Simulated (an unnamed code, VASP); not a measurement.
## One calculation of TiAl, two programs

INCAR

```
ALGO = Normal ; EDIFF = 1E-7
EDIFFG = -0.01 ; ENCUT = 500
GGA = PE ; GGA_COMPAT = False
IBRION = 2 ; ISIF = 3
ISMEAR = 0 ; LASPH = True
LCHARG = False ; LREAL = False
LWAVE = False ; NELM = 120
NELMIN = 4 ; NSW = 80
PREC = Accurate ; SIGMA = 0.1
```

The input KPOINTS:

```
k-points
0
Gamma
  14 14 14
```

Contents of POSCAR:

```
TiAl
1.0
    3.1617007218      0.0000000000      0.0000000000
    0.0000000000      3.1617007218      0.0000000000
    0.0000000000      0.0000000000      3.1617007218
Al Ti
1 1
Direct
    0.0000000000      0.0000000000      0.0000000000
    0.5000000000      0.5000000000      0.5000000000
```

Input for the unnamed code:

```yaml
crystal:
  lattice:
    - [3.1617007218, 0.0, 0.0]
    - [0.0, 3.1617007218, 0.0]
    - [0.0, 0.0, 3.1617007218]
  atoms:
    - { symbol: Al, position: [0.0, 0.0, 0.0] }
    - { symbol: Ti, position: [0.5, 0.5, 0.5] }
basis:
  ecutwfc: 420
kpoints:
  mp_grid: { grid: [14, 14, 14] }
hamiltonian:
  xc: pbe
scf:
  occupations: { method: gaussian, width: 0.1 }
output:
  forces: true
  stress: true
  eigenvalues: true
relax:
  adjacent_minimum: "off"
  f_tol: 0.01
  max_steps: 60
  cell: { stress_tol: 0.1 }
```

Alike in both runs: task relaxation of cell and atoms; functional PBE; k mesh 14 × 14 × 14; occupations gaussian, width 0.1 eV; no spin polarisation.

|  | VASP | unnamed code |
| --- | --- | --- |
| version | VASP 6.6.1 | unnamed code |
| potentials or method | VASP PAW PBE potentials, release 64 (Al, Ti_sv), cutoff 500 eV | scalar-relativistic, plane waves, PAW |
| valence electrons in the cell | 15 | 15 |

VASP gave:

```
gap on the k mesh at the Fermi level, each at its own relaxed structure (eV) : none
relaxed volume (Å³/atom)                                                     : 16.17
relaxed cell length with the largest relative difference (Å)                 : 3.186
```

Task: Which values does the unnamed code return?

Result: gap on the k mesh at the Fermi level, each at its own relaxed structure (eV): none; relaxed volume (Å³/atom): 16.18; relaxed cell length with the largest relative difference (Å): 3.187.

A gap of «none» marks a metal or a gap that the smearing closes.
